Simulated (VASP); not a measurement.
A run of VASP 6.6.1 is set up as follows.

Contents of POSCAR:

```
CaH16Cl2O8
1.0
    6.7386640000      0.0000000000      0.0000000000
    0.0000000000      6.7386640000      0.0000000000
    0.0000000000      0.0000000000      6.7386640000
O H Ca Cl
8 16 1 2
Direct
    0.7363774184      0.1145034090      0.0890087412
    0.1893550413      0.6736053319      0.8164081189
    0.4118768943      0.3588099956      0.6899438821
    0.0885635491      0.0363425154      0.6822717381
    0.7540070257      0.8391425956      0.7557729544
    0.6973785902      0.8499014048      0.3756827763
    0.2595766757      0.9784432048      0.1761773550
    0.1301296518      0.3969184396      0.1977988515
    0.6848241729      0.2442769071      0.0260734175
    0.7350566819     -0.0029976268      0.0077908618
    0.3165612650      0.7091168220      0.9156562785
    0.0937426172      0.5820441559      0.8642811097
    0.3661259858      0.4570935723      0.7825289998
    0.5422439819      0.3921994033      0.6771520289
    0.0077908618      0.1558765951      0.6853880829
    0.2069549691      0.1003611398      0.6202267987
    0.8859916446      0.7873519143      0.7811192248
    0.6781462913      0.7161953764      0.7854375882
    0.6643156566      0.7210182909      0.3159231563
    0.7298776137      0.8195541431      0.5107837399
    0.3352296538      1.0705979702      0.0912050222
    0.3648497684      0.8932037567      0.2538633771
    0.0900920420      0.4889841666      0.3062031287
    0.2914672701      0.4027801356      0.2299565611
   -0.0373516175      1.1056345887      0.3065741221
    0.8383115704      0.3758014942      0.5191978707
    0.5081867860      0.5858876478      0.0800900594
```

File INCAR.step1:

```
PREC = Accurate ; ENCUT = 580
ISMEAR = -1 ; SIGMA = 0.05
LREAL = False ; LASPH = True
NELM = 120 ; NBANDS = 63
GGA = PE ; ALGO = Normal
EDIFF = 1E-5 ; LWAVE = True
LCHARG = False ; GGA_COMPAT = False
```

INCAR.step2

```
PREC = Accurate ; ENCUT = 580
EDIFF = 1E-6 ; ISMEAR = -1
SIGMA = 0.05 ; LREAL = False
LASPH = True ; NELM = 120
ALGO = Normal ; ISIF = 2
LWAVE = False ; LCHARG = False
METAGGA = R2SCAN ; LMIXTAU = True
IVDW = 12 ; VDW_S6 = 1.0
VDW_S8 = 0.78981345 ; VDW_A1 = 0.49484001
VDW_A2 = 5.73083694 ; NBANDS = 63
ISTART = 1 ; GGA_COMPAT = False
```

KPOINTS

```
Automatic mesh
0
Gamma
  1 1 1
```

Potentials or basis: VASP PAW PBE potentials, release 64 (O, H, Ca_sv, Cl).

Command:

```bash
$ cat potpaw_PBE.64/O/POTCAR potpaw_PBE.64/H/POTCAR potpaw_PBE.64/Ca_sv/POTCAR potpaw_PBE.64/Cl/POTCAR > POTCAR
$ cp INCAR.step1 INCAR
$ mpirun -np 1 vasp_gam > vasp.out
$ cp INCAR.step2 INCAR
$ mpirun -np 1 vasp_gam > vasp.out
```

(1) Predict the largest force.

(2) Predict the dispersion energy per atom.

## Answers

(1) 4.161 eV/Å.

(2) -0.026 eV.

Caveat: the k points lie up to 0.93 Å⁻¹ apart, too coarse for converged energies, forces and pressures; the atoms stand as in a frame of molecular dynamics; the PAW data sets were made with another functional, which shifts forces and pressure a little.

Run time: the r2SCAN+D3(BJ) single point behind this (27 atoms in its input) needed 3.9 min on one MPI rank of Intel Xeon 8481C. The host was shared, so the time is rough.
